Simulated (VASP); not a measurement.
# MgCdC2N2 (C2/m) in VASP: single point with PBE

Aim: the single point of MgCdC2N2 with PBE.

Program: VASP 6.6.1. These are calculated values, not measurements. Logs are shortened: lines on timing, memory, paths and dates and some standing lists are left out, and cuts for length are marked.

### Step 1. The cell of the first run

Symmetry: C2/m, No. 12, monoclinic system. The conventional cell has a = 11.098 Å, b = 5.947 Å, c = 3.501 Å, α = 90.00°, β = 108.13°, γ = 90.00°. Mg (site symmetry 2/m) has 2 N at 2.04 Å within 2.7 Å. Cd (site symmetry 2/m) has 2 C at 2.06 Å within 2.7 Å. Within 1.6 Å of C (site symmetry m) lie 1 N at 1.17 Å. Within 1.6 Å of N (site symmetry m) lie 1 C at 1.17 Å.

### Step 2. Single point, PBE

INCAR reads:

```
ALGO = Normal
EDIFF = 1E-6
ENCUT = 520
GGA = PE
ISIF = 2
ISMEAR = 0
LASPH = True
LCHARG = False
LREAL = False
LWAVE = False
NBANDS = 25
NELM = 60
PREC = Accurate
SIGMA = 0.1
```

KPOINTS reads:

```
k-points
0
Gamma
  8 8 12
```

POSCAR reads:

```
MgCdC2N2
1.0
    5.5485541394     -2.9736520805     -0.0712286578
    5.5485541394      2.9736520805     -0.0712286578
   -1.0466459340      0.0000000000      3.3407705508
Mg Cd C N
1 1 2 2
Direct
    0.5000000000      0.5000000000      0.5000000000
    0.0000000000      0.0000000000      0.0000000000
    0.8048246360      0.8048246360      0.8046294980
    0.1951753640      0.1951753640      0.1953705020
    0.6936761041      0.6936761041      0.6935121506
    0.3063238959      0.3063238959      0.3064878494
```

Potentials or basis: VASP PAW PBE potentials, release 64 (Mg, Cd, C, N).

The run is started by

```
cat potpaw_PBE.64/Mg/POTCAR potpaw_PBE.64/Cd/POTCAR potpaw_PBE.64/C/POTCAR potpaw_PBE.64/N/POTCAR > POTCAR
mpirun -np 1 vasp_std > vasp.out
```

OUTCAR:

```text
EDIFF = 1E-6
   ENCUT = 520
   GGA = PE
   ISIF = 2
   ISMEAR = 0
   LASPH = True
   LREAL = False
   NELM = 60
   PREC = Accurate

 ion  position               nearest neighbor table
   1  0.500  0.500  0.500-   5 2.04   6 2.04   2 3.45   2 3.45   2 3.45   2 3.45
   2  0.000  0.000  0.000-   3 2.06   4 2.06   1 3.45   1 3.45   1 3.45   1 3.45
   3  0.805  0.805  0.805-   5 1.17   2 2.06
   4  0.195  0.195  0.195-   6 1.17   2 2.06
   5  0.694  0.694  0.694-   3 1.17   1 2.04
   6  0.306  0.306  0.306-   4 1.17   1 2.04

  LATTYP: Found a base centered monoclinic cell.
 ALAT       =    11.0980226274
 B/A-ratio  =     0.5358886318
 C/A-ratio  =     0.3154514949
 COS(beta)  =    -0.3111904234

  Lattice vectors:

 A1 = (   5.5485541394,  -2.9736520805,  -0.0712286578)
 A2 = (   5.5485541394,   2.9736520805,  -0.0712286578)
 A3 = (  -1.0466459340,   0.0000000000,   3.3407705508)

Analysis of symmetry for initial positions (statically):
=====================================================================
 Subroutine PRICEL returns:
 Original cell was already a primitive cell.

 Routine SETGRP: Setting up the symmetry group for a
 base centered monoclinic supercell.

 Subroutine GETGRP returns: Found  4 space group operations
 (whereof  4 operations were pure point group operations)
 out of a pool of  4 trial point group operations.

The static configuration has the point symmetry C_2h.

Analysis of symmetry for dynamics (positions and initial velocities):
=====================================================================
 Subroutine PRICEL returns:
 Original cell was already a primitive cell.

 Routine SETGRP: Setting up the symmetry group for a
 base centered monoclinic supercell.

 Subroutine GETGRP returns: Found  4 space group operations
 (whereof  4 operations were pure point group operations)
 out of a pool of  4 trial point group operations.

The dynamic configuration has the point symmetry C_2h.

 Subroutine INISYM returns: Found  4 space group operations
 (whereof  4 operations are pure point group operations),
 and found     1 'primitive' translations

----------------------------------------------------------------------------------------

                                     Primitive cell

  volume of cell :     109.7985

  direct lattice vectors                    reciprocal lattice vectors
     5.548554139 -2.973652080 -0.071228658     0.090477455 -0.168143410  0.028346113
     5.548554139  2.973652080 -0.071228658     0.090477455  0.168143410  0.028346113
    -1.046645934  0.000000000  3.340770551     0.003858144  0.000000000  0.300540877

  length of vectors
     6.295564570  6.295564570  3.500887828     0.193033360  0.193033360  0.300565640

  position of ions in fractional coordinates (direct lattice)
     0.500000000  0.500000000  0.500000000
     0.000000000  0.000000000  0.000000000
     0.804824636  0.804824636  0.804629498
     0.195175364  0.195175364  0.195370502
     0.693676104  0.693676104  0.693512151
     0.306323896  0.306323896  0.306487849

  ion indices of the primitive-cell ions
   primitive index   ion index
                 1           1
                 2           2
                 3           3
                 4           4
                 5           5
                 6           6

----------------------------------------------------------------------------------------

 KPOINTS: k-points

Automatic generation of k-mesh.
 Grid dimensions read from file:
 generate k-points for:    8    8   12

 Generating k-lattice:

  Cartesian coordinates                     Fractional coordinates (reciprocal lattice)
     0.011309682 -0.021017926  0.003543264     0.125000000 -0.000000000  0.000000000
     0.011309682  0.021017926  0.003543264    -0.000000000  0.125000000  0.000000000
     0.000321512  0.000000000  0.025045073    -0.000000000 -0.000000000  0.083333333

  Length of vectors
     0.024129170  0.024129170  0.025047137

  Shift w.r.t. Gamma in fractional coordinates (k-lattice)
     0.000000000  0.000000000  0.000000000

 Subroutine IBZKPT returns following result:
 ===========================================

 Found    222 irreducible k-points:

 Following reciprocal coordinates:
            Coordinates               Weight
  0.000000  0.000000  0.000000      1.000000
  0.125000  0.000000 -0.000000      4.000000
  0.250000  0.000000 -0.000000      4.000000
  0.375000  0.000000  0.000000      4.000000
  0.500000  0.000000 -0.000000      2.000000
  0.125000  0.125000 -0.000000      2.000000
[... 16 lines left out ...]
  0.125000  0.000000  0.083333      4.000000
  0.250000  0.000000  0.083333      4.000000
 [... further k-points ...]
   k-points           NKPTS =    222   k-points in BZ     NKDIM =    222   number of bands    NBANDS=     25
   number of dos      NEDOS =    301   number of ions     NIONS =      6
   total plane-waves  NPLWV =  64512
   dimension x,y,z NGX =    48 NGY =   48 NGZ =   28
   dimension x,y,z NGXF=    96 NGYF=   96 NGZF=   56
   ions per type =               1   1   2   2
   NGX,Y,Z   is equivalent  to a cutoff of  12.68, 12.68, 13.30 a.u.
   NGXF,Y,Z  is equivalent  to a cutoff of  25.35, 25.35, 26.59 a.u.
 SYSTEM =  unknown system
   PREC   = accura    normal or accurate (medium, high low for compatibility)
   ISTART =      0    job   : 0-new  1-cont  2-samecut
   ICHARG =      2    charge: 1-file 2-atom 10-const
   ISPIN  =      1    spin polarized calculation?
   LNONCOLLINEAR =      F non collinear calculations
   LSORBIT =      F    spin-orbit coupling
   LASPH  =      T    aspherical Exc in radial PAW
   ENCUT  =  520.0 eV  38.22 Ry    6.18 a.u.  11.71 11.71  6.51*2*pi/ulx,y,z
   NELM   =     60;   NELMIN=  2; NELMDL= -5     # of ELM steps
   EDIFF  = 0.1E-05   stopping-criterion for ELM
   LREAL  =      F    real-space projection
   EDIFFG = 0.1E-04   stopping-criterion for IOM
   NSW    =      0    number of steps for IOM
   IBRION =     -1    ionic relax: 0-MD 1-quasi-New 2-CG
   NFREE  =      0    steps in history (QN), initial steepest desc. (CG)
   ISIF   =      2    stress and relaxation
   ISYM   =      2    0-nonsym 1-usesym 2-fastsym
   POTIM  = 0.5000    time-step for ionic-motion
   TEBEG  =    0.0;   TEEND  =   0.0 temperature during run
   PSTRESS=    0.0 pullay stress
   NELECT =      32.0000    total number of electrons
   NUPDOWN=      -1.0000    fix difference up-down
   EMIN   =  10.00;   EMAX   =-10.00  energy-range for DOS
   EFERMI =   0.00;   METHOD = LEGACY
   ISMEAR =     0;   SIGMA  =   0.10  broadening in eV -4-tet -1-fermi 0-gaus
   EFERMI_NEDOS =   21; number of points for ismear=-14 and -15
   IALGO  =     38    algorithm
   IMIX   =      4    mixing-type and parameters
     AMIX     =   0.40;   BMIX     =  1.00
     AMIX_MAG =   1.60;   BMIX_MAG =  1.00
  volume/ion in A,a.u.               =      18.30       123.49
  Fermi-wavevector in a.u.,A,eV,Ry     =   1.085407  2.051122 16.029142  1.178109
  Thomas-Fermi vector in A             =   2.221520
   LORBIT       =      0    0 simple, 1 ext, 2 COOP (PROOUT), +10 PAW based schemes
   GGA     = PE    functional components
   LHFCALC =     F    Hartree Fock is set to
   AEXX    =    0.0000 exact exchange contribution
   IVDW    =     0    specifies the selected vdW correction
   LEPSILON=     F    determine dielectric tensor
   LRPA    =     F    only Hartree local field effects (RPA)
 non-spin polarized calculation
 Gauss-broadening in eV      SIGMA  =   0.10
  energy-cutoff  :      520.00
  volume of cell :      109.80
 maximum number of plane-waves:      2977
   NGX = 23   NGY = 23   NGZ = 13

 number of electron      31.9999996 magnetization

 Free energy of the ion-electron system (eV)
  ---------------------------------------------------
  ext. energy  EPLUGINS =         0.00000000
  ---------------------------------------------------
  free energy    TOTEN  =       -34.84270448 eV

  energy without entropy =      -34.83900527  energy(sigma->0) =      -34.84085488

 E-fermi :   1.3365     XC(G=0):  -8.5435

 val. band max:        1.3086102425   @ k =  -0.2500  -0.3750   0.3333
 cond. band min:       1.3540389622   @ k =  -0.1250   0.2500   0.3333
 fundamental gap:      0.0454287197
 Fermi energy:         1.3364904692

 k-point     1 :       0.0000    0.0000    0.0000
  band No.  band energies     occupation
      1     -17.5036      2.00000
      2     -17.2673      2.00000
      3      -9.6761      2.00000
      4      -8.1176      2.00000
      5      -8.0651      2.00000
      6      -7.9953      2.00000
[... 17 lines left out ...]
     24       8.2473      0.00000
     25       9.4151      0.00000

 k-point     2 :       0.1250    0.0000   -0.0000
  band No.  band energies     occupation
      1     -17.4947      2.00000
      2     -17.2763      2.00000
      3      -9.6798      2.00000
      4      -8.1153      2.00000
      5      -8.0639      2.00000
      6      -7.9948      2.00000
[... 17 lines left out ...]
     24       8.6267      0.00000
     25       9.2041      0.00000

 k-point     3 :       0.2500    0.0000   -0.0000
  band No.  band energies     occupation
      1     -17.4693      2.00000
      2     -17.3022      2.00000
      3      -9.6888      2.00000
      4      -8.1093      2.00000
      5      -8.0609      2.00000
      6      -7.9937      2.00000
[... 552 lines left out ...]
 k-point    23 :       0.1250    0.0000    0.0833
  band No.  band energies     occupation
      1     -17.4834      2.00000
      2     -17.2746      2.00000
      3      -9.6782      2.00000
      4      -8.1102      2.00000
      5      -8.0433      2.00000
      6      -8.0093      2.00000
[... 17 lines left out ...]
     24       8.9677      0.00000
     25       9.1188      0.00000

 k-point    24 :       0.2500    0.0000    0.0833
  band No.  band energies     occupation
      1     -17.4579      2.00000
      2     -17.3005      2.00000
      3      -9.6875      2.00000
      4      -8.1038      2.00000
      5      -8.0401      2.00000
      6      -8.0078      2.00000
[... 17 lines left out ...]
     24       8.9033      0.00000
     25       9.5729      0.00000

 [... further k-points ...]

------------------------ aborting loop because EDIFF is reached ----------------------------------------

  FORCE on cell =-STRESS in cart. coord.  units (eV):
  Direction    XX          YY          ZZ          XY          YZ          ZX
  --------------------------------------------------------------------------------------
  -------------------------------------------------------------------------------------
  Total        1.0967854     -0.0451410      0.0655524      0.0000000      0.0000000      0.3515803
  in kB       16.0042685     -0.6586964      0.9565398      0.0000000      0.0000000      5.1302518
  external PRESSURE =       5.4340373 kB  Pullay stress =       0.0000000 kB

 VOLUME and BASIS-vectors are now :
 -----------------------------------------------------------------------------
  energy-cutoff  :      520.00
  volume of cell :      109.80
      direct lattice vectors                 reciprocal lattice vectors
     5.548554139 -2.973652080 -0.071228658     0.090477455 -0.168143410  0.028346113
     5.548554139  2.973652080 -0.071228658     0.090477455  0.168143410  0.028346113
    -1.046645934  0.000000000  3.340770551     0.003858144  0.000000000  0.300540877

 POSITION                                       TOTAL-FORCE (eV/Angst)
 -----------------------------------------------------------------------------------
      5.02523      0.00000      1.59916        -0.000000      0.000000     -0.000000
      0.00000      0.00000      0.00000        -0.000000      0.000000      0.000000
      8.08906      0.00000      2.57343         0.237083      0.000000      0.075467
      1.96140      0.00000      0.62488        -0.237083      0.000000     -0.075467
      6.97194      0.00000      2.21805        -0.366873      0.000000     -0.116696
      3.07853      0.00000      0.98027         0.366873      0.000000      0.116696
 -----------------------------------------------------------------------------------
    total drift:                                0.000000     -0.000000     -0.000000

  FREE ENERGIE OF THE ION-ELECTRON SYSTEM (eV)
  ---------------------------------------------------
  free  energy   TOTEN  =       -34.8427044837 eV

  energy  without entropy=      -34.8390052707  energy(sigma->0) =      -34.84085488
```

It took 14 min on 1 thread of AMD EPYC (Zen 3), shared host; peak memory 0.7 GiB.

Results:

* Free energy: -34.8427 eV
* Pressure: 0.5 GPa
* Largest force: 0.385 eV/Å
* Band gap on the k mesh: zero (bands 16 and 17 overlap by 0.43 eV)

Forces on the atoms (eV/Å):
```
Mg   0.000  0.000  0.000
Cd   0.000  0.000  0.000
C    0.237  0.000  0.075
C   -0.237  0.000 -0.075
N   -0.367  0.000 -0.117
N    0.367  0.000  0.117
```

Stress tensor (GPa, compression positive):
```
 1.60  0.00  0.51
 0.00 -0.07  0.00
 0.51  0.00  0.10
```

Levels at points of the mesh, in eV from the Fermi level:
```csv
k point,band 14,band 15,band 16,band 17,band 18,band 19
"(0.00, 0.00, 0.00)",-4.11,-4.08,-1.01,0.70,2.89,3.01
"(0.50, 0.00, 0.00)",-4.29,-4.18,-0.91,0.96,2.97,3.28
"(0.50, 0.50, 0.00)",-4.01,-4.00,-0.34,0.77,2.04,3.76
"(0.00, 0.00, 0.50)",-4.73,-4.64,-0.52,0.75,1.56,2.70
"(0.50, 0.00, 0.50)",-4.40,-4.28,-1.09,0.72,1.98,2.97
"(0.50, 0.50, 0.50)",-4.73,-4.65,-0.52,0.75,1.57,2.72
```

The gap in the log of VASP goes by the Fermi energy; the results here count the filled bands.